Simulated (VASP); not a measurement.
Input of a VASP 6.6.1 run:

The input INCAR:

```
SYSTEM = ZnS
  PREC = Accurate
  ENCUT = 520
  EDIFF = 1E-6
  ISMEAR = -1
  SIGMA = 0.02
  LREAL = Auto
  LASPH = .True.
  NELM = 60
  ALGO = Normal
  ISIF = 2
  LWAVE = .False.
  LCHARG = .False.
  GGA = PE
  NBANDS = 86
```

File KPOINTS:

```
Automatic mesh
0
Gamma
  2 2 2
  0 0 0
```

Contents of POSCAR:

```
ZnS
1.0
    0.0000000000      5.3881911062      5.3881911062
    5.3881911062      0.0000000000      5.3881911062
    5.3881911062      5.3881911062      0.0000000000
Zn S
8 8
Direct
    0.1256887491      0.1443183779      0.1153791667
    0.1304644706      0.1102710517      0.6253823284
    0.1270892191      0.6497547936      0.1224021173
    0.1236710033      0.6383810322      0.6097703172
    0.6090825168      0.1327645931      0.1399859406
    0.6258504818      0.1369019742      0.6387004344
    0.6335198460      0.6297536470      0.1231003108
    0.6425448600      0.5984809069      0.6295185960
   -0.0043488621      0.0236789114     -0.0138377609
    0.0038647479      0.0012469862      0.4875346750
    0.0091517727      0.5111235748      0.0033659719
    0.0057984209      0.4907346358      0.5017470514
    0.5010488579      0.0100729538      0.0048958917
    0.5017210687     -0.0111664562      0.5234296528
    0.5021528462      0.4994474856      0.0063094458
    0.4986786747      0.5053052029      0.4902550685
```

Potentials or basis: VASP PAW PBE potentials, release 64 (Zn, S).

Run with:

```console
$ cat potpaw_PBE.64/Zn/POTCAR potpaw_PBE.64/S/POTCAR > POTCAR
$ mpirun -np 1 vasp_std > vasp.out
```

Question: What does it give for the band gap on the k mesh?

Answer: 2.10 eV.

Question: Estimate the largest force.

Answer: 0.932 eV/Å.

Stress tensor (GPa, compression positive):
```
 2.89 -0.19 -0.03
-0.19  2.78 -0.28
-0.03 -0.28  2.91
```

Caveat: the k points lie up to 0.50 Å⁻¹ apart; the atoms stand as in a frame of molecular dynamics. PBE gaps usually lie below the measured ones, often by a third to a half.

The PBE single point behind this (16 atoms in its input) took 8.7 min of wall time on one MPI rank of Intel Xeon 8481C. The host was shared with other jobs.
